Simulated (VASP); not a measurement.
# NaF (Fm-3m) in VASP: further runs

NaF is run at these levels: LDA; tasks: elastic constants.

All numbers are computed with VASP 6.6.1; they aren't measurements. Logs are shortened: lines on timing, memory, paths and dates and some standing lists are left out, and cuts for length are marked.

### 1 The cell of the first run

The structure is cubic, space group Fm-3m (No. 225). Conventional cell: a = 4.457 Å, b = 4.457 Å, c = 4.457 Å, α = 90.00°, β = 90.00°, γ = 90.00°. Na (site symmetry m-3m) has 6 F at 2.23 Å within 2.9 Å. Within 2.9 Å of F (site symmetry m-3m) lie 6 Na at 2.23 Å.

### 2 Elastic constants, LDA

File INCAR:

```
PREC = Accurate
ENCUT = 600
EDIFF = 1E-8
ISMEAR = 0
SIGMA = 0.01
LREAL = False
LASPH = True
NELM = 60
ALGO = Normal
ISIF = 3
LWAVE = False
LCHARG = False
GGA = CA
IBRION = 6
NFREE = 2
POTIM = 0.015
NSW = 1
```

File KPOINTS:

```
Automatic mesh
0
Gamma
  10 10 10
```

File POSCAR:

```
NaF
1.0
    0.0000000000      2.2286587461      2.2286587461
    2.2286587461      0.0000000000      2.2286587461
    2.2286587461      2.2286587461      0.0000000000
Na F
1 1
Direct
    0.0000000000      0.0000000000      0.0000000000
    0.5000000000      0.5000000000      0.5000000000
```

Potentials or basis: VASP PAW LDA potentials, release 64 (Na_pv, F).

Run with:

```
> cat potpaw_LDA.64/Na_pv/POTCAR potpaw_LDA.64/F/POTCAR > POTCAR
> mpirun -np 1 vasp_std > vasp.out
```

OUTCAR:

```text
PREC = Accurate
   ENCUT = 600
   EDIFF = 1E-8
   ISMEAR = 0
   LREAL = False
   LASPH = True
   NELM = 60
   ISIF = 3
   GGA = CA
   IBRION = 6
   NFREE = 2
   POTIM = 0.015
   NSW = 1

 ion  position               nearest neighbor table
   1  0.000  0.000  0.000-   2 2.23   2 2.23   2 2.23   2 2.23   2 2.23   2 2.23
   2  0.500  0.500  0.500-   1 2.23   1 2.23   1 2.23   1 2.23   1 2.23   1 2.23

  LATTYP: Found a face centered cubic cell.
 ALAT       =     4.4573174922

  Lattice vectors:

 A1 = (   0.0000000000,   2.2286587461,   2.2286587461)
 A2 = (   2.2286587461,   0.0000000000,   2.2286587461)
 A3 = (   2.2286587461,   2.2286587461,   0.0000000000)

Analysis of symmetry for initial positions (statically):
=====================================================================
 Subroutine PRICEL returns:
 Original cell was already a primitive cell.

 Routine SETGRP: Setting up the symmetry group for a
 face centered cubic supercell.

 Subroutine GETGRP returns: Found 48 space group operations
 (whereof 48 operations were pure point group operations)
 out of a pool of 48 trial point group operations.

The static configuration has the point symmetry O_h .

Analysis of symmetry for dynamics (positions and initial velocities):
=====================================================================
 Subroutine PRICEL returns:
 Original cell was already a primitive cell.

 Routine SETGRP: Setting up the symmetry group for a
 face centered cubic supercell.

 Subroutine GETGRP returns: Found 48 space group operations
 (whereof 48 operations were pure point group operations)
 out of a pool of 48 trial point group operations.

The dynamic configuration has the point symmetry O_h .

 Subroutine INISYM returns: Found 48 space group operations
 (whereof 48 operations are pure point group operations),
 and found     1 'primitive' translations

----------------------------------------------------------------------------------------

                                     Primitive cell

  volume of cell :      22.1391

  direct lattice vectors                    reciprocal lattice vectors
     0.000000000  2.228658746  2.228658746    -0.224350184  0.224350184  0.224350184
     2.228658746  0.000000000  2.228658746     0.224350184 -0.224350184  0.224350184
     2.228658746  2.228658746  0.000000000     0.224350184  0.224350184 -0.224350184

  length of vectors
     3.151799425  3.151799425  3.151799425     0.388585918  0.388585918  0.388585918

  position of ions in fractional coordinates (direct lattice)
     0.000000000  0.000000000  0.000000000
     0.500000000  0.500000000  0.500000000

  ion indices of the primitive-cell ions
   primitive index   ion index
                 1           1
                 2           2

----------------------------------------------------------------------------------------

 KPOINTS: Automatic mesh

Automatic generation of k-mesh.
 Grid dimensions read from file:
 generate k-points for:   10   10   10

 Generating k-lattice:

  Cartesian coordinates                     Fractional coordinates (reciprocal lattice)
    -0.022435018  0.022435018  0.022435018     0.100000000  0.000000000  0.000000000
     0.022435018 -0.022435018  0.022435018     0.000000000  0.100000000  0.000000000
     0.022435018  0.022435018 -0.022435018     0.000000000  0.000000000  0.100000000

  Length of vectors
     0.038858592  0.038858592  0.038858592

  Shift w.r.t. Gamma in fractional coordinates (k-lattice)
     0.000000000  0.000000000  0.000000000

 Subroutine IBZKPT returns following result:
 ===========================================

 Found     47 irreducible k-points:

 Following reciprocal coordinates:
            Coordinates               Weight
  0.000000  0.000000  0.000000      1.000000
  0.100000  0.000000  0.000000      8.000000
  0.200000  0.000000  0.000000      8.000000
  0.300000  0.000000  0.000000      8.000000
  0.400000  0.000000  0.000000      8.000000
  0.500000  0.000000  0.000000      4.000000
[... 16 lines left out ...]
  0.300000  0.300000  0.000000      6.000000
  0.400000  0.300000  0.000000     24.000000
 [... further k-points ...]
[... 40 lines left out ...]
  Fermi-wavevector in a.u.,A,eV,Ry     =   1.405176  2.655397 26.864955  1.974518
  Thomas-Fermi vector in A             =   2.527663
   LORBIT       =      0    0 simple, 1 ext, 2 COOP (PROOUT), +10 PAW based schemes
   GGA     = CA    functional components
   LHFCALC =     F    Hartree Fock is set to
   AEXX    =    0.0000 exact exchange contribution
   IVDW    =     0    specifies the selected vdW correction
   LEPSILON=     F    determine dielectric tensor
   LRPA    =     F    only Hartree local field effects (RPA)
 finite differences with symmetry
 non-spin polarized calculation
 Gauss-broadening in eV      SIGMA  =   0.01
  energy-cutoff  :      600.00
  volume of cell :       22.14
 maximum number of plane-waves:       754
 NGX is ok and might be reduce to    28
   NGX = 13   NGY = 13   NGZ = 13

--------------------------------------- Ionic step        1  -------------------------------------------

 number of electron      13.9999998 magnetization

 Free energy of the ion-electron system (eV)
  ---------------------------------------------------
  ext. energy  EPLUGINS =         0.00000000
  ---------------------------------------------------
  free energy    TOTEN  =        -9.32914841 eV

  energy without entropy =       -9.32914841  energy(sigma->0) =       -9.32914841

------------------------ aborting loop because EDIFF is reached ----------------------------------------

  FORCE on cell =-STRESS in cart. coord.  units (eV):
  Direction    XX          YY          ZZ          XY          YZ          ZX
  --------------------------------------------------------------------------------------
  -------------------------------------------------------------------------------------
  Total        0.2612119      0.2612119      0.2612119      0.0000000     -0.0000000      0.0000000
  in kB       18.9035233     18.9035233     18.9035233      0.0000000     -0.0000000      0.0000000
  external PRESSURE =      18.9035233 kB  Pullay stress =       0.0000000 kB
[... 89 lines left out ...]
  FREE ENERGIE OF THE ION-ELECTRON SYSTEM (eV)
  ---------------------------------------------------
  free  energy   TOTEN  =        -9.3226308149 eV

  energy  without entropy=       -9.3226308149  energy(sigma->0) =       -9.32263081

[... ionic steps 4 to 14 ...]

--------------------------------------- Ionic step       15  -------------------------------------------

 number of electron      13.9999998 magnetization

------------------------ aborting loop because EDIFF is reached ----------------------------------------
[... 67 lines left out ...]
--------------------------------------- Ionic step       17  -------------------------------------------

 number of electron      13.9999999 magnetization

 Free energy of the ion-electron system (eV)
  ---------------------------------------------------
  ext. energy  EPLUGINS =         0.00000000
  ---------------------------------------------------
  free energy    TOTEN  =        -9.32876428 eV

  energy without entropy =       -9.32876428  energy(sigma->0) =       -9.32876428

 E-fermi :  -1.8120     XC(G=0): -10.5425

 val. band max:       -1.9594434605   @ k =   0.0000   0.0000   0.0000
 cond. band min:       4.6615180821   @ k =   0.0000   0.0000   0.0000
 fundamental gap:      6.6209615425
 Fermi energy:        -1.8120255983

 k-point     1 :       0.0000    0.0000    0.0000
  band No.  band energies     occupation
      1     -20.9458      2.00000
      2     -20.3985      2.00000
      3     -20.3985      2.00000
      4     -20.3980      2.00000
      5      -1.9595      2.00000
      6      -1.9595      2.00000
      7      -1.9594      2.00000
      8       4.6615      0.00000
      9      17.3825      0.00000
     10      17.3830      0.00000
     11      17.3830      0.00000
[... 309 lines left out ...]
 k-point    24 :       0.4000    0.3000    0.0000
  band No.  band energies     occupation
      1     -21.1797      2.00000
      2     -20.4745      2.00000
      3     -20.4614      2.00000
      4     -19.9914      2.00000
      5      -3.3797      2.00000
      6      -2.4201      2.00000
      7      -2.3507      2.00000
      8       9.1908      0.00000
      9      11.8968      0.00000
     10      15.6004      0.00000
     11      18.6069      0.00000

 [... further k-points ...]

------------------------ aborting loop because EDIFF is reached ----------------------------------------

  FORCE on cell =-STRESS in cart. coord.  units (eV):
  Direction    XX          YY          ZZ          XY          YZ          ZX
  --------------------------------------------------------------------------------------
  -------------------------------------------------------------------------------------
  Total        0.2661458      0.2603181      0.2603181     -0.0000000      0.0000000     -0.0000000
  in kB       19.2605870     18.8388397     18.8388397     -0.0000000      0.0000000     -0.0000000
  external PRESSURE =      18.9794222 kB  Pullay stress =       0.0000000 kB
[... 17 lines left out ...]
  FREE ENERGIE OF THE ION-ELECTRON SYSTEM (eV)
  ---------------------------------------------------
  free  energy   TOTEN  =        -9.3287642784 eV

  energy  without entropy=       -9.3287642784  energy(sigma->0) =       -9.32876428

 INTERNAL STRAIN TENSORS FROM STRAINED CELLS
 ============================================

 INTERNAL STRAIN TENSOR FOR ION    1 for displacements in x,y,z  (eV/Angst):
          X           Y           Z          XY          YZ          ZX
  --------------------------------------------------------------------------------
  x    -0.00000    -0.00000     0.00000    -0.00000    -0.00000     0.00000
  y     0.00000    -0.00000    -0.00000    -0.00000     0.00000    -0.00000
  z    -0.00000    -0.00000     0.00000     0.00000     0.00000     0.00000

 INTERNAL STRAIN TENSORS FROM DISPLACED ATOMS
 ============================================

 INTERNAL STRAIN TENSOR FOR ION    1 for displacements in x,y,z  (eV/Angst):
          X           Y           Z          XY          YZ          ZX
  --------------------------------------------------------------------------------
  x     0.00000     0.00000     0.00000     0.00000     0.00000     0.00000
  y     0.00000     0.00000     0.00000     0.00000     0.00000     0.00000
  z     0.00000     0.00000     0.00000     0.00000     0.00000     0.00000

 INTERNAL STRAIN TENSOR FOR ION    2 for displacements in x,y,z  (eV/Angst):
          X           Y           Z          XY          YZ          ZX
  --------------------------------------------------------------------------------
  x     0.00000     0.00000     0.00000     0.00000     0.00000     0.00000
  y     0.00000     0.00000     0.00000     0.00000     0.00000     0.00000
  z     0.00000     0.00000     0.00000     0.00000     0.00000     0.00000

 Eigenvectors and eigenvalues of the dynamical matrix
 ----------------------------------------------------

   1 f  =    8.967816 THz    56.346447 2PiTHz  299.134127 cm-1    37.087888 meV
             X         Y         Z           dx          dy          dz
      0.000000  0.000000  0.000000     0.000000    0.673142    0.000000
      2.228659  2.228659  2.228659     0.000000   -0.739513    0.000000
[... 21 lines left out ...]
   6 f/i=    0.005921 THz     0.037201 2PiTHz    0.197496 cm-1     0.024486 meV
             X         Y         Z           dx          dy          dz
      0.000000  0.000000  0.000000     0.000000    0.000000    0.739513
      2.228659  2.228659  2.228659     0.000000    0.000000    0.673142

--------------------------------------------------------------------------------------------------------

 ELASTIC MODULI CONTR FROM IONIC RELAXATION (kBar)
 Direction    XX          YY          ZZ          XY          YZ          ZX
 --------------------------------------------------------------------------------
 XX           0.0000      0.0000      0.0000      0.0000      0.0000      0.0000
 YY           0.0000      0.0000      0.0000      0.0000      0.0000      0.0000
 ZZ           0.0000      0.0000      0.0000      0.0000      0.0000      0.0000
 XY           0.0000      0.0000      0.0000      0.0000      0.0000      0.0000
 YZ           0.0000      0.0000      0.0000      0.0000      0.0000      0.0000
 ZX           0.0000      0.0000      0.0000      0.0000      0.0000      0.0000
 --------------------------------------------------------------------------------

 TOTAL ELASTIC MODULI (kBar)
 Direction    XX          YY          ZZ          XY          YZ          ZX
 --------------------------------------------------------------------------------
 XX        1555.2533    246.9575    246.9575     -0.0000     -0.0000     -0.0000
 YY         246.9575   1555.2533    246.9575      0.0000     -0.0000      0.0000
 ZZ         246.9575    246.9575   1555.2533     -0.0000      0.0000      0.0000
 XY          -0.0000      0.0000     -0.0000    283.8041      0.0000     -0.0000
 YZ          -0.0000     -0.0000      0.0000      0.0000    283.8041      0.0000
 ZX          -0.0000      0.0000      0.0000     -0.0000      0.0000    283.8041
 --------------------------------------------------------------------------------
```

Wall time 10 min (1 thread of Oxide Virtual Turin-like, shared host); peak memory 0.23 GiB.

What came out:

| Property | Result |
| --- | --- |
| Elastic constants C11, C12, C44 | 157, 27, 28 GPa |
| Voigt bulk modulus | 70 GPa |
| Highest phonon frequency at Γ, LO-TO splitting left out | 299 cm⁻¹ |

Phonon frequencies in cm⁻¹ (negative: imaginary):
```csv
q point,frequencies
"(0.000, 0.000, 0.000)",0 0 0 299 299 299
```

Elastic tensor in Voigt notation (GPa, in the Cartesian axes of the cell as first typed):
```
157  27  27   0   0   0
 27 157  27   0   0   0
 27  27 157   0   0   0
  0   0   0  28   0   0
  0   0   0   0  28   0
  0   0   0   0   0  28
```

Clamped-ion elastic tensor (GPa):
```
157  27  27   0   0   0
 27 157  27   0   0   0
 27  27 157   0   0   0
  0   0   0  28   0   0
  0   0   0   0  28   0
  0   0   0   0   0  28
```

Pressure term: the cell is under a pressure of 1.9 GPa, the mean of the first three numbers on OUTCAR's first "in kB" line. By the convention of its IBRION = 6 tables, VASP leaves the pressure out of the nine constants of the upper-left block (C11, C12, …, C33). The slopes of stress against strain, which give the moduli and decide stability, include it. So 1.9 GPa was added to those nine, and the others, such as C44, are unchanged. That makes C11 157 GPa in place of 156, and the Voigt bulk modulus 70 GPa in place of 68. The table in the OUTCAR excerpt is as VASP printed it.

Caveat: the cell is under stress, which shifts elastic constants.

### 3 Elastic constants, LDA

File INCAR:

```
SYSTEM = NaF
ALGO = Normal ; EDIFF = 1E-8
ENCUT = 600 ; IBRION = 6
ISIF = 3 ; ISMEAR = 0
LASPH = .True. ; LCHARG = .False.
LREAL = .False. ; LWAVE = .False.
NELM = 60 ; NFREE = 2
NSW = 1 ; POTIM = 0.015
PREC = Accurate ; SIGMA = 0.01
```

File KPOINTS:

```
k-points
0
Gamma
  10 10 10
  0 0 0
```

POSCAR is that of step 2.

Potentials or basis: VASP PAW LDA potentials, release 64 (Na_pv, F).

Run with:

```
> cat potpaw_LDA.64/Na_pv/POTCAR potpaw_LDA.64/F/POTCAR > POTCAR
> mpirun -np 1 vasp_std > vasp.out
```

Wall time 9.8 min (1 thread of Oxide Virtual Turin-like, shared host); peak memory 0.23 GiB.

The run converged. Its results:

* Elastic constants C11, C12, C44: 157, 27, 28 GPa
* Voigt bulk modulus: 70 GPa
* Highest phonon frequency at Γ, LO-TO splitting left out: 299 cm⁻¹

Phonon frequencies in cm⁻¹ (negative: imaginary):
```csv
q point,frequencies
"(0.000, 0.000, 0.000)",0 0 0 299 299 299
```

Elastic tensor in Voigt notation (GPa, in the Cartesian axes of the cell as first typed):
```
157  27  27   0   0   0
 27 157  27   0   0   0
 27  27 157   0   0   0
  0   0   0  28   0   0
  0   0   0   0  28   0
  0   0   0   0   0  28
```

Clamped-ion elastic tensor (GPa):
```
157  27  27   0   0   0
 27 157  27   0   0   0
 27  27 157   0   0   0
  0   0   0  28   0   0
  0   0   0   0  28   0
  0   0   0   0   0  28
```

Pressure term: here the cell is under a pressure of 1.9 GPa, so 1.9 GPa was added to the nine constants of the upper-left block (C11, C12, …, C33). That makes C11 157 GPa in place of 156, and the Voigt bulk modulus 70 GPa in place of 68.

Caveat: the cell is under stress, which shifts elastic constants.
